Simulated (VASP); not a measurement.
A run of VASP 6.6.1:

INCAR

```
SYSTEM = SiGe
ALGO = Fast
EDIFF = 1E-8
ENCUT = 520
GGA = PS
IBRION = 8
ISIF = 2
ISMEAR = 0
LASPH = .TRUE.
LCHARG = .FALSE.
LREAL = .FALSE.
LWAVE = .FALSE.
NELM = 80
NSW = 1
PREC = Accurate
SIGMA = 0.01
```

Contents of KPOINTS:

```
k-points
0
G
  12 12 8
  0 0 0
```

Contents of POSCAR:

```
SiGe
1.0
    3.6641235897      0.0000000000      0.0000000000
   -1.8320617949      3.1732241113      0.0000000000
    0.0000000000      0.0000000000      6.0852322218
Si Ge
2 2
Direct
    0.6666666667      0.3333333333      0.8735757989
    0.3333333333      0.6666666667      0.3735757989
    0.6666666667      0.3333333333      0.5014232011
    0.3333333333      0.6666666667      0.0014232011
```

Potentials or basis: VASP PAW PBE potentials, release 64 (Si, Ge_d).

Run with:

```console
$ cat potpaw_PBE.64/Si/POTCAR potpaw_PBE.64/Ge_d/POTCAR > POTCAR
$ mpirun -np 1 vasp_std > vasp.out
```

Hardware: 1 thread of AMD EPYC 9755 128-Core Processor, on a shared host.

**Question.** How long does it take, and how much memory?

**Answer.** Wall time 100 min on 1 thread of AMD EPYC 9755 128-Core Processor, with other jobs on the host, peak memory 1.6 GiB. Counts: scf iterations 111, k points 95.
